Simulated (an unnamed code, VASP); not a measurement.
## Bi2Te3: VASP beside the unnamed code

```
Bi Te
1.0
    -4.44655    0.00000    0.00000
    -2.22327   -3.85082    0.00000
    -4.44677   -2.56734   32.16867
Bi Te
6 9
Direct
  0.29072 0.29072 0.56389
  0.84629 0.84629 0.23056
  0.73515 0.73515 0.89722
  0.15366 0.15366 0.76948
  0.70922 0.70922 0.43614
  0.26479 0.26479 0.10281
  0.55554 0.55554 0.16668
  0.44441 0.44441 0.83335
  0.99997 0.99997 0.50002
  0.41151 0.41151 0.38272
  0.96708 0.96708 0.04938
  0.85594 0.85594 0.71605
  0.03287 0.03287 0.95065
  0.58843 0.58843 0.61732
  0.14400 0.14400 0.28398
```

Alike in both runs: task single point; functional PBE; k mesh 9 × 9 × 1; occupations gaussian, width 0.05 eV; no spin polarisation.

|  | VASP | unnamed code |
| --- | --- | --- |
| version | VASP 6.6.1 | unnamed code |
| potentials or method | VASP PAW PBE potentials, release 64 (Bi_d, Te) | scalar-relativistic, plane waves, PAW |
| plane-wave cutoff (eV) | 520 | 420 |
| valence electrons in the cell | 144 | 234 |

The unnamed code gave:

```
gap on the k mesh at the Fermi level (eV)                     : 0.16
least direct gap on the mesh (eV)                             : 0.16
pressure (GPa)                                                : 0.4
traceless stress, the component that is largest in VASP (GPa) : 0.68
rms of the force components (eV/Å)                            : 0.133
```

**Question.** Which values does VASP return?

**Answer.** gap on the k mesh at the Fermi level (eV): 0.15; least direct gap on the mesh (eV): 0.15; pressure (GPa): 0.4; traceless stress, the component that is largest in VASP (GPa): 0.68; rms of the force components (eV/Å): 0.130.

Atom by atom the forces differ by 0.006 eV/Å (rms over components). VASP's potentials hold 144 valence electrons a cell and the unnamed code's 234, so a difference there can come from the potentials and not from the codes.

Spin-orbit coupling is off throughout.

Time and hardware:

- unnamed code: 24 s of wall time on 2 threads of an AMD EPYC 9R45 (Zen 5), started by `dft run input.yaml --threads 2 --pin off --max-ram 5120MiB --backend cpu --events-out ev --progress --plain --runs-dir out`.

Each time is that of a single run on a shared host, so it is rough. A time includes anything else that the run computed. The unnamed code was a development build. These times show the scale of the cost.
